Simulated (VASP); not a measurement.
Set up this calculation in VASP 6.6.1, as the native input.

| Quantity | Value |
| --- | --- |
| Task | single point |
| Functional | PBEsol |
| Potentials or basis | VASP PAW PBE potentials, release 64 (Se) |
| Cutoff | 500 eV |
| k mesh | 6 × 6 × 6 |
| Occupations | gaussian, width 0.01 eV |
| Spin | no spin polarisation |
| Dipole correction | no |
| Further INCAR settings | ALGO = Normal; EDIFF = 1e-06; NBANDS = 16 |

The structure of Se lies in POSCAR:

```
Se
1.0
    3.8174041587      0.0000000000      0.0000000000
   -1.9087020793      3.3059689779      0.0000000000
    0.0000000000      0.0000000000      5.1424587312
Se
3
Direct
    0.2673447820      0.0000000000      0.3333333333
    0.0000000000      0.2673447820      0.6666666667
    0.7326552180      0.7326552180      0.0000000000
```

One way to write it, as run:

INCAR

```
SYSTEM = Se
  PREC = Accurate
  ENCUT = 500
  EDIFF = 1E-6
  ISMEAR = 0
  SIGMA = 0.01
  LREAL = .FALSE.
  LASPH = .TRUE.
  NELM = 120
  ALGO = Normal
  ISIF = 2
  LWAVE = .FALSE.
  LCHARG = .FALSE.
  GGA = PS
  NBANDS = 16
  GGA_COMPAT = .FALSE.
```

KPOINTS

```
Automatic mesh
0
G
  6 6 6
  0 0 0
```

Potentials or basis: VASP PAW PBE potentials, release 64 (Se).

The run is started by

```sh
$ cat potpaw_PBE.64/Se/POTCAR > POTCAR
$ mpirun -np 1 vasp_std > vasp.out
```

It gave:

```json
{
  "Pressure": "4.2 GPa",
  "Largest force": "0.025 eV/Å",
  "Band gap on the k mesh": "0.10 eV"
}
```

Caveat: the cell stands under pressure; the PAW data sets were made with another functional, which shifts forces and pressure a little.

It took 22 s on 1 thread of Intel Xeon 8481C (shared host), peak memory 0.18 GiB.
